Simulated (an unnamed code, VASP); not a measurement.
**Li: VASP beside the unnamed code**

```
CELL_PARAMETERS angstrom
-1.82484 1.82484 1.75465
1.82484 -1.82484 1.75465
1.82484 1.82484 -1.75465
ATOMIC_POSITIONS crystal
Li 0.00000 0.00000 0.00000
```

Alike in both runs: functional PBE; k mesh 9 × 9 × 9; occupations fermi-dirac, width 0.05 eV; no spin polarisation.

```csv
,VASP,unnamed code
version,VASP 6.6.1,unnamed code
potentials or method,"VASP PAW PBE potentials, release 64 (Li_sv)",unnamed-code PAW
plane-wave cutoff (eV),750,420
valence electrons in the cell,3,3
task,single point,band structure
```

```csv
,VASP,unnamed code,unnamed code less VASP
gap on the k mesh at the Fermi level (eV),none,none,-
pressure (GPa),-1.7,-1.6,+0.11
"traceless stress, the component that is largest in VASP (GPa)",-0.22,-0.22,0.000
```

A gap of «none» marks a metal or a gap that the smearing closes.

Time and hardware:

- unnamed code: 0.99 s of wall time on 2 threads of an Arm Neoverse V1, started by `dft run input.yaml --threads 2 --pin off --max-ram 5632MiB --backend cpu --events-out ev --progress --plain --runs-dir out`.

Each run was timed once on a host shared with other jobs, which can slow it. A time includes anything else that the run computed. The unnamed code was a development build.
